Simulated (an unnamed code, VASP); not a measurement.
**Two plane-wave programs on Hf2S**

```
CELL_PARAMETERS angstrom
3.37427 0.00000 0.00000
-1.68714 2.92221 0.00000
0.00000 0.00000 11.71741
ATOMIC_POSITIONS crystal
Hf 0.66667 0.33333 0.89981
Hf 0.33333 0.66667 0.39981
Hf 0.66667 0.33333 0.60019
Hf 0.33333 0.66667 0.10019
S 0.00000 0.00000 0.75000
S 0.00000 0.00000 0.25000
```

Alike in both runs: task relaxation of cell and atoms; functional PBEsol; dispersion D4; k mesh 12 × 12 × 4; occupations gaussian, width 0.1 eV; no spin polarisation.

```csv
,VASP,unnamed code
version,VASP 6.6.1,unnamed code
potentials or method,"VASP PAW PBE potentials, release 64 (Hf_pv, S)","scalar-relativistic, plane waves, PAW"
plane-wave cutoff (eV),600,420
valence electrons in the cell,52,116
```

|  | VASP | unnamed code | unnamed code less VASP |
| --- | --- | --- | --- |
| gap on the k mesh at the Fermi level, each at its own relaxed structure (eV) | none | none | - |
| relaxed volume (Å³/atom) | 18.62 | 18.68 | +0.054 |
| relaxed length of the cell vector where the two differ most in proportion (Å) | 3.330 | 3.334 | +0.0041 |

VASP's potentials were made for PBE, not for PBEsol. A gap of «none» marks a metal or a gap that the smearing closes. VASP's potentials hold 52 valence electrons a cell and the unnamed code's 116, so a difference there can come from the potentials and not from the codes.

Neither program's run includes spin-orbit coupling.

Run times:

|  | VASP | unnamed code |
| --- | --- | --- |
| wall time | not given | 193 s |
| run on | 1 core | 1 thread |
| processor | virtual AMD Turin | Intel Xeon at 2.7 GHz |
| launch command | `mpirun -np 1 vasp_std > vasp.out` | `dft run input.yaml --threads 1 --pin off --max-ram 2560MiB --backend cpu --events-out ev --progress --plain --runs-dir out` |

Each time is that of a single run on a host shared with other jobs, which can slow it. The unnamed code's time covers its whole relaxation, of 7 steps. The unnamed code was a development build.
